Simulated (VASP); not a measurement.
# SiC (P6_3mc) in VASP: settings compared

SiC is run at these levels: LDA, revPBE, PBE; tasks: elastic constants, single point, vibrations by perturbation theory, dielectric tensor.

Program: VASP 6.6.1. These are calculated values, not measurements. Logs are shortened: lines on timing, memory, paths and dates and some standing lists are left out, and cuts for length are marked.

### Step 1. The cell of the first run

It takes space group P6_3mc (No. 186, hexagonal). The conventional cell has a = 3.076 Å, b = 3.076 Å, c = 5.048 Å, α = 90.00°, β = 90.00°, γ = 120.00°. Within 2.5 Å of Si (site symmetry 3m) lie 4 C at 1.87 to 1.94 Å. Within 2.5 Å of C (site symmetry 3m) lie 4 Si at 1.87 to 1.94 Å.

### Step 2. Elastic constants, LDA

INCAR reads:

```
PREC = Accurate
ENCUT = 600
EDIFF = 1E-8
ISMEAR = 0
SIGMA = 0.01
LREAL = False
LASPH = True
NELM = 60
ALGO = Normal
ISIF = 3
LWAVE = False
LCHARG = False
IBRION = 6
NFREE = 2
POTIM = 0.015
NSW = 1
```

KPOINTS reads:

```
Automatic mesh
0
Gamma
  7 7 4
```

POSCAR reads:

```
SiC
1.0
    3.0760000000      0.0000000000      0.0000000000
   -1.5380000000      2.6638941420      0.0000000000
    0.0000000000      0.0000000000      5.0480000000
Si C
2 2
Direct
    0.6666666667      0.3333333333      0.5000000000
    0.3333333333      0.6666666667      0.0000000000
    0.6666666667      0.3333333333      0.8850000000
    0.3333333333      0.6666666667      0.3850000000
```

Potentials or basis: VASP PAW LDA potentials, release 64 (Si, C).

On the command line:

```bash
cat potpaw_LDA.64/Si/POTCAR potpaw_LDA.64/C/POTCAR > POTCAR
mpirun -np 1 vasp_std > vasp.out
```

OUTCAR:

```text
PREC = Accurate
   ENCUT = 600
   EDIFF = 1E-8
   ISMEAR = 0
   LREAL = False
   LASPH = True
   NELM = 60
   ISIF = 3
   IBRION = 6
   NFREE = 2
   POTIM = 0.015
   NSW = 1

 ion  position               nearest neighbor table
   1  0.667  0.333  0.500-   4 1.87   4 1.87   4 1.87   3 1.94   2 3.09   2 3.09   2 3.09   2 3.09
                             2 3.09   2 3.09
   2  0.333  0.667  0.000-   3 1.87   3 1.87   3 1.87   4 1.94   1 3.09   1 3.09   1 3.09   1 3.09
                             1 3.09   1 3.09
   3  0.667  0.333  0.885-   2 1.87   2 1.87   2 1.87   1 1.94
   4  0.333  0.667  0.385-   1 1.87   1 1.87   1 1.87   2 1.94

  LATTYP: Found a hexagonal cell.
 ALAT       =     3.0760000000
 C/A-ratio  =     1.6410923277

  Lattice vectors:

 A1 = (   3.0760000000,   0.0000000000,   0.0000000000)
 A2 = (  -1.5380000000,   2.6638941420,   0.0000000000)
 A3 = (   0.0000000000,   0.0000000000,   5.0480000000)

Analysis of symmetry for initial positions (statically):
=====================================================================
 Subroutine PRICEL returns:
 Original cell was already a primitive cell.

 Routine SETGRP: Setting up the symmetry group for a
 hexagonal supercell.

 Subroutine GETGRP returns: Found 12 space group operations
 (whereof  6 operations were pure point group operations)
 out of a pool of 24 trial point group operations.

The static configuration has the point symmetry C_3v.
 The point group associated with its full space group is C_6v.

Analysis of symmetry for dynamics (positions and initial velocities):
=====================================================================
 Subroutine PRICEL returns:
 Original cell was already a primitive cell.

 Routine SETGRP: Setting up the symmetry group for a
 hexagonal supercell.

 Subroutine GETGRP returns: Found 12 space group operations
 (whereof  6 operations were pure point group operations)
 out of a pool of 24 trial point group operations.

The dynamic configuration has the point symmetry C_3v.
 The point group associated with its full space group is C_6v.

 Subroutine INISYM returns: Found 12 space group operations
 (whereof  6 operations are pure point group operations),
 and found     1 'primitive' translations

----------------------------------------------------------------------------------------

                                     Primitive cell

  volume of cell :      41.3640

  direct lattice vectors                    reciprocal lattice vectors
     3.076000000  0.000000000  0.000000000     0.325097529  0.187695146  0.000000000
    -1.538000000  2.663894142  0.000000000     0.000000000  0.375390292  0.000000000
     0.000000000  0.000000000  5.048000000     0.000000000  0.000000000  0.198098257

  length of vectors
     3.076000000  3.076000000  5.048000000     0.375390292  0.375390292  0.198098257

  position of ions in fractional coordinates (direct lattice)
     0.666666667  0.333333333  0.500000000
     0.333333333  0.666666667  0.000000000
     0.666666667  0.333333333  0.885000000
     0.333333333  0.666666667  0.385000000

  ion indices of the primitive-cell ions
   primitive index   ion index
                 1           1
                 2           2
                 3           3
                 4           4

----------------------------------------------------------------------------------------

 KPOINTS: Automatic mesh

Automatic generation of k-mesh.
 Grid dimensions read from file:
 generate k-points for:    7    7    4

 Generating k-lattice:

  Cartesian coordinates                     Fractional coordinates (reciprocal lattice)
     0.046442504  0.026813592  0.000000000     0.142857143  0.000000000  0.000000000
     0.000000000  0.053627185  0.000000000     0.000000000  0.142857143  0.000000000
     0.000000000  0.000000000  0.049524564     0.000000000  0.000000000  0.250000000

  Length of vectors
     0.053627185  0.053627185  0.049524564

  Shift w.r.t. Gamma in fractional coordinates (k-lattice)
     0.000000000  0.000000000  0.000000000

 Subroutine IBZKPT returns following result:
 ===========================================

 Found     24 irreducible k-points:
[... 69 lines left out ...]
   LORBIT       =      0    0 simple, 1 ext, 2 COOP (PROOUT), +10 PAW based schemes
   GGA     = CA    functional components
   LHFCALC =     F    Hartree Fock is set to
   AEXX    =    0.0000 exact exchange contribution
   IVDW    =     0    specifies the selected vdW correction
   LEPSILON=     F    determine dielectric tensor
   LRPA    =     F    only Hartree local field effects (RPA)
 finite differences with symmetry
 non-spin polarized calculation
 Gauss-broadening in eV      SIGMA  =   0.01
  energy-cutoff  :      600.00
  volume of cell :       41.36
 maximum number of plane-waves:      1396
 NGX is ok and might be reduce to    28
   NGX = 13   NGY = 13   NGZ = 21

--------------------------------------- Ionic step        1  -------------------------------------------

 number of electron      16.0000001 magnetization

 Free energy of the ion-electron system (eV)
  ---------------------------------------------------
  ext. energy  EPLUGINS =         0.00000000
  ---------------------------------------------------
  free energy    TOTEN  =       -33.23375422 eV

  energy without entropy =      -33.23375422  energy(sigma->0) =      -33.23375422

------------------------ aborting loop because EDIFF is reached ----------------------------------------

  FORCE on cell =-STRESS in cart. coord.  units (eV):
  Direction    XX          YY          ZZ          XY          YZ          ZX
  --------------------------------------------------------------------------------------
  -------------------------------------------------------------------------------------
  Total       -0.5931133     -0.5931133     -1.7097330      0.0000000      0.0000000      0.0000000
  in kB      -22.9734170    -22.9734170    -66.2241250      0.0000000      0.0000000      0.0000000
  external PRESSURE =     -37.3903197 kB  Pullay stress =       0.0000000 kB
[... 95 lines left out ...]
  FREE ENERGIE OF THE ION-ELECTRON SYSTEM (eV)
  ---------------------------------------------------
  free  energy   TOTEN  =       -33.2256644713 eV

  energy  without entropy=      -33.2256644713  energy(sigma->0) =      -33.22566447

[... ionic steps 4 to 18 ...]

--------------------------------------- Ionic step       19  -------------------------------------------

 number of electron      16.0000000 magnetization

------------------------ aborting loop because EDIFF is reached ----------------------------------------
[... 71 lines left out ...]
--------------------------------------- Ionic step       21  -------------------------------------------

 number of electron      16.0000000 magnetization

 Free energy of the ion-electron system (eV)
  ---------------------------------------------------
  ext. energy  EPLUGINS =         0.00000000
  ---------------------------------------------------
  free energy    TOTEN  =       -33.24237092 eV

  energy without entropy =      -33.24237092  energy(sigma->0) =      -33.24237092

 E-fermi :   8.4286     XC(G=0): -11.5495

 val. band max:        8.3175901296   @ k =   0.0000   0.0000   0.0000
 cond. band min:      10.8405598413   @ k =   0.2857   0.2857   0.0000
 fundamental gap:      2.5229697116
 Fermi energy:         8.4285989478

 k-point     1 :       0.0000    0.0000    0.0000
  band No.  band energies     occupation
      1      -7.2718      2.00000
      2      -3.7091      2.00000
      3      -0.3759      2.00000
      4       6.8215      2.00000
      5       6.8215      2.00000
      6       8.1076      2.00000
      7       8.1076      2.00000
      8       8.3176      2.00000
      9      12.9506      0.00000
     10      14.4013      0.00000
     11      14.7582      0.00000
     12      14.7582      0.00000
[... 331 lines left out ...]
 k-point    24 :       0.2857    0.2857    0.5000
  band No.  band energies     occupation
      1      -2.7000      2.00000
      2      -2.6738      2.00000
      3       0.5784      2.00000
      4       0.6087      2.00000
      5       2.8686      2.00000
      6       2.9111      2.00000
      7       6.4588      2.00000
      8       6.4987      2.00000
      9      12.9523      0.00000
     10      12.9924      0.00000
     11      14.5244      0.00000
     12      14.6051      0.00000

 [... further k-points ...]
[... 5 lines left out ...]
  --------------------------------------------------------------------------------------
  -------------------------------------------------------------------------------------
  Total       -0.6656796     -0.6656796     -1.6123134     -0.0000000      0.0000000      0.0000000
  in kB      -25.7841725    -25.7841725    -62.4507144     -0.0000000      0.0000000      0.0000000
  external PRESSURE =     -38.0063531 kB  Pullay stress =       0.0000000 kB
[... 19 lines left out ...]
  FREE ENERGIE OF THE ION-ELECTRON SYSTEM (eV)
  ---------------------------------------------------
  free  energy   TOTEN  =       -33.2423709187 eV

  energy  without entropy=      -33.2423709187  energy(sigma->0) =      -33.24237092

 INTERNAL STRAIN TENSORS FROM STRAINED CELLS
 ============================================

 INTERNAL STRAIN TENSOR FOR ION    1 for displacements in x,y,z  (eV/Angst):
          X           Y           Z          XY          YZ          ZX
  --------------------------------------------------------------------------------
  x     0.00000     0.00000    -0.00000     8.66910     0.00000    -5.35232
  y     8.69965    -8.73028     0.00000     0.00004    -6.07733     0.00001
  z    -4.93638    -4.94312     5.27376    -0.00013     0.00231    -0.00001

 INTERNAL STRAIN TENSORS FROM DISPLACED ATOMS
 ============================================

 INTERNAL STRAIN TENSOR FOR ION    1 for displacements in x,y,z  (eV/Angst):
          X           Y           Z          XY          YZ          ZX
  --------------------------------------------------------------------------------
  x    -0.00000     0.00000     0.00000     8.68628    -0.00000    -5.35915
  y     8.68628    -8.68628     0.00000     0.00000    -5.35915     0.00000
  z    -4.92040    -4.92040     5.95178     0.00000     0.00000     0.00000

 INTERNAL STRAIN TENSOR FOR ION    4 for displacements in x,y,z  (eV/Angst):
          X           Y           Z          XY          YZ          ZX
  --------------------------------------------------------------------------------
  x     0.00000     0.00000     0.00000   -10.42340    -0.00000     5.35847
  y   -10.42340    10.42340    -0.00000     0.00000     5.35847     0.00000
  z     4.92267     4.92267    -5.96002     0.00000    -0.00000     0.00000

 Eigenvectors and eigenvalues of the dynamical matrix
 ----------------------------------------------------

   1 f  =   24.565360 THz   154.348707 2PiTHz  819.412195 cm-1   101.594118 meV
             X         Y         Z           dx          dy          dz
      1.538000  0.887965  2.524000    -0.387016   -0.000002    0.000000
     -0.000000  1.775929  0.000000    -0.387016   -0.000002   -0.000000
      1.538000  0.887965  4.467480     0.591793    0.000003   -0.000000
     -0.000000  1.775929  1.943480     0.591793    0.000003   -0.000000
[... 71 lines left out ...]
  12 f/i=    0.000297 THz     0.001863 2PiTHz    0.009891 cm-1     0.001226 meV
             X         Y         Z           dx          dy          dz
      1.538000  0.887965  2.524000     0.000000   -0.000000   -0.591790
     -0.000000  1.775929  0.000000     0.000000   -0.000000   -0.591790
      1.538000  0.887965  4.467480     0.000000   -0.000000   -0.387020
     -0.000000  1.775929  1.943480     0.000000   -0.000000   -0.387020

--------------------------------------------------------------------------------------------------------

 ELASTIC MODULI CONTR FROM IONIC RELAXATION (kBar)
 Direction    XX          YY          ZZ          XY          YZ          ZX
 --------------------------------------------------------------------------------
 XX        -535.9931    271.9900    159.7444      0.0000      0.0000      0.0000
 YY         271.9900   -535.9931    159.7444     -0.0000     -0.0000     -0.0000
 ZZ         159.7444    159.7444   -193.3180      0.0000      0.0000     -0.0000
 XY           0.0000     -0.0000      0.0000   -403.9916     -0.0000      0.0000
 YZ           0.0000      0.0000      0.0000     -0.0000   -107.0915     -0.0000
 ZX           0.0000     -0.0000     -0.0000      0.0000     -0.0000   -107.0915
 --------------------------------------------------------------------------------

 TOTAL ELASTIC MODULI (kBar)
 Direction    XX          YY          ZZ          XY          YZ          ZX
 --------------------------------------------------------------------------------
 XX        5141.0705   1121.1594    530.3664      0.0000      0.0000      0.0000
 YY        1121.1594   5141.0705    530.3664     -0.0000     -0.0000     -0.0000
 ZZ         530.3664    530.3664   4899.9054      0.0000      0.0000     -0.0000
 XY           0.0000     -0.0000      0.0000   2009.9556     -0.0000      0.0000
 YZ           0.0000      0.0000      0.0000     -0.0000   1562.5178     -0.0000
 ZX           0.0000     -0.0000     -0.0000      0.0000     -0.0000   1562.5178
 --------------------------------------------------------------------------------
```

Run time: 13 min. Hardware: 1 thread of Intel Xeon 8259CL, shared host; peak memory 0.25 GiB.

What came out:

- Voigt bulk modulus: 213 GPa
- Highest phonon frequency at Γ, LO-TO splitting left out: 819 cm⁻¹

Phonon frequencies in cm⁻¹ (negative: imaginary):
| q point | frequencies |
| --- | --- |
| (0.000, 0.000, 0.000) | 0 0 0 262 262 551 678 783 786 786 819 819 |

Elastic tensor in Voigt notation (GPa, in the Cartesian axes of the cell as first typed):
```
512 110  49   0   0   0
110 512  49   0   0   0
 49  49 483   0   0   0
  0   0   0 156   0   0
  0   0   0   0 156   0
  0   0   0   0   0 201
```

Clamped-ion elastic tensor (GPa):
```
565  83  33   0   0   0
 83 565  33   0   0   0
 33  33 503   0   0   0
  0   0   0 167   0   0
  0   0   0   0 167   0
  0   0   0   0   0 241
```

Pressure term: the pressures along x, y and z are −2.3, −2.3 and −6.6 GPa, from the first "in kB" line of OUTCAR. VASP's IBRION = 6 tables leave the pressure out of the nine constants of the upper-left block (C11, C12, …, C33). This is a convention, and it matters only for a stressed cell: the moduli and the test of stability need the slopes of stress against strain, which include it. So each of those nine had the mean of the pressures along its two axes added, and the others, such as C44, are unchanged. For a stress that isn't hydrostatic this is approximate, and the constants may still be off by about 4.3 GPa. That makes C11 512 GPa in place of 514, and the Voigt bulk modulus 213 GPa in place of 217. The table in the OUTCAR excerpt is as VASP printed it.

Caveat: the cell is under stress, which shifts elastic constants.

### Step 3. Single point, revPBE

POSCAR is that of step 2.

INCAR.step1 reads:

```
GGA = RE
ISMEAR = 0
SIGMA = 0.03
LWAVE = F
LCHARG = T
NBANDS = 28
PREC = Accurate
LASPH = T
LREAL = F
ALGO = Normal
EDIFF = 1E-6
NELM = 120
GGA_COMPAT = F
ENCUT = 460
EFERMI = MIDGAP
KPAR = 2
```

KPOINTS.step1 reads:

```
k-points
0
Gamma
  8 8 5
```

INCAR.step2 reads:

```
GGA = RE
ISMEAR = -5
LWAVE = F
LCHARG = F
NBANDS = 28
PREC = Accurate
LASPH = T
LREAL = F
ALGO = Normal
EDIFF = 1E-6
NELM = 120
GGA_COMPAT = F
ENCUT = 460
EFERMI = MIDGAP
NEDOS = 2001
LORBIT = 11
EMIN = -7.2202
EMAX = 17.7798
ICHARG = 11
KPAR = 2
```

KPOINTS.step2 reads:

```
Automatic mesh
0
Gamma
  14 14 7
  0 0 0
```

Potentials or basis: VASP PAW PBE potentials, release 64 (Si, C).

On the command line:

```bash
cat potpaw_PBE.64/Si/POTCAR potpaw_PBE.64/C/POTCAR > POTCAR
cp INCAR.step1 INCAR
cp KPOINTS.step1 KPOINTS
mpirun -np 2 vasp_std > vasp.out
cp INCAR.step2 INCAR
cp KPOINTS.step2 KPOINTS
mpirun -np 2 vasp_std > vasp.out
```

It took 52 s on 2 MPI ranks of Intel Xeon Platinum 8259CL at 2.50GHz (Skylake/Cascade Lake), shared host; peak memory 0.18 GiB.

It converged, with:

| Item | Value |
| --- | --- |
| Band gap on the k mesh | 2.43 eV (least direct gap 4.10 eV) |
| Valence electrons inside the program's atomic spheres | Si 1.68; C 2.56 |

Levels at points of the mesh, in eV from the valence-band top:
| k point | band 6 | band 7 | band 8 | band 9 | band 10 | band 11 |
| --- | --- | --- | --- | --- | --- | --- |
| (0.00, 0.00, 0.00) | -0.28 | -0.28 | 0.00 | 4.65 | 6.04 | 6.54 |
| (0.50, 0.00, 0.00) | -3.54 | -3.25 | -1.48 | 2.62 | 4.21 | 6.78 |

Caveat: the cutoff is under 1.25 times the usual one of these potentials, so pressure, stress and relaxed cells hold a basis-set (Pulay) error; the PAW data sets were made with another functional, which shifts forces and pressure a little. A k mesh can miss the band edges.

### Step 4. Single point, revPBE

POSCAR is that of step 3.

INCAR.step1: that of step 3 with these lines changed.

```diff
@@ -13,3 +13,3 @@
 GGA_COMPAT = F
-ENCUT = 460
+ENCUT = 640
 EFERMI = MIDGAP
```

KPOINTS.step1 is that of step 3.

INCAR.step2: that of step 3 with these lines changed.

```diff
@@ -12,8 +12,8 @@
 GGA_COMPAT = F
-ENCUT = 460
+ENCUT = 640
 EFERMI = MIDGAP
-NEDOS = 2001
+NEDOS = 4001
 LORBIT = 11
-EMIN = -7.2202
-EMAX = 17.7798
+EMIN = -7.2209
+EMAX = 17.7791
 ICHARG = 11
```

KPOINTS.step2 reads:

```
Automatic mesh
0
Gamma
  30 30 16
  0 0 0
```

On the command line:

```bash
cat potpaw_PBE.64/Si/POTCAR potpaw_PBE.64/C/POTCAR > POTCAR
cp INCAR.step1 INCAR
cp KPOINTS.step1 KPOINTS
mpirun -np 2 vasp_std > vasp.out
cp INCAR.step2 INCAR
cp KPOINTS.step2 KPOINTS
mpirun -np 2 vasp_std > vasp.out
```

It took 6.2 min on 2 MPI ranks of Intel Xeon Platinum 8259CL at 2.50GHz (Skylake/Cascade Lake), shared host; peak memory 0.92 GiB.

The run converged. Its results:

```yaml
Band_gap_on_the_k_mesh: 2.35 eV (least direct gap 4.10 eV)
Valence_electrons_inside_the_program's_atomic_spheres: Si 1.68; C 2.55
```

Levels at points of the mesh, in eV from the valence-band top:
| k point | band 4 | band 5 | band 6 | band 7 | band 8 | band 9 | band 10 | band 11 | band 12 | band 13 |
| --- | --- | --- | --- | --- | --- | --- | --- | --- | --- | --- |
| (0.00, 0.00, 0.00) | -1.55 | -1.55 | -0.28 | -0.28 | 0.00 | 4.65 | 6.05 | 6.54 | 6.54 | 7.59 |
| (0.50, 0.00, 0.00) | -6.54 | -5.42 | -3.54 | -3.25 | -1.48 | 2.62 | 4.21 | 6.78 | 7.21 | 9.75 |

Caveat: the PAW data sets were made with another functional, which shifts forces and pressure a little. As with any semilocal functional, this revPBE gap is likely too small.

(Continued in part 2 of 2.)
